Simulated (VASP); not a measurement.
Here is a VASP 6.6.1 calculation.

File INCAR:

```
SYSTEM = RbSnF3
ALGO     = Normal         ! electronic algorithm
EDIFF    = 1E-6           ! SCF threshold, eV
ENCUT    = 600            ! plane-wave cutoff, eV
GGA      = CA             ! functional
GGA_COMPAT= .FALSE.      
ISIF     = 2              ! what is computed and relaxed
ISMEAR   = 0              ! smearing method
LASPH    = .TRUE.         ! aspherical terms in the spheres
LCHARG   = .FALSE.        ! write CHGCAR
LREAL    = .FALSE.        ! projectors in reciprocal space
LWAVE    = .FALSE.        ! write WAVECAR
NBANDS   = 55             ! bands
NELM     = 120            ! most SCF steps
PREC     = Accurate       ! precision mode
SIGMA    = 0.05           ! smearing width, eV
```

Contents of KPOINTS:

```
k-points
0
G
  6 6 6
  0 0 0
```

File POSCAR:

```
RbSnF3
1.0
    3.3803501484      1.9516460681      5.2258190393
   -3.3803501484      1.9516460681      5.2258190393
    0.0000000000     -3.9032921362      5.2258190393
Rb Sn F
2 2 6
Direct
    0.1244954300      0.1244954300      0.1244954300
    0.8755045700      0.8755045700      0.8755045700
    0.3625207700      0.3625207700      0.3625207700
    0.6374792300      0.6374792300      0.6374792300
    0.0530500900      0.2504786600      0.5271348700
    0.2504786600      0.5271348700      0.0530500900
    0.5271348700      0.0530500900      0.2504786600
    0.9469499100      0.7495213400      0.4728651300
    0.4728651300      0.9469499100      0.7495213400
    0.7495213400      0.4728651300      0.9469499100
```

Potentials or basis: VASP PAW LDA potentials, release 64 (Rb_sv, Sn_d, F).

The run is started by

```console
$ cat potpaw_LDA.64/Rb_sv/POTCAR potpaw_LDA.64/Sn_d/POTCAR potpaw_LDA.64/F/POTCAR > POTCAR
$ mpirun -np 1 vasp_std > vasp.out
```

Problem. Estimate the pressure.

Solution. -2.4 GPa.

Problem. What does it give for the largest force?

Solution. 0.276 eV/Å.

Stress tensor (GPa, compression positive):
```
-2.48  0.00  0.00
 0.00 -2.48  0.00
 0.00  0.00 -2.30
```

Cost: the LDA single point behind this (10 atoms in its input) took 25 min (wall time) on one MPI rank of Intel Xeon 8259CL. The host was shared with other jobs.
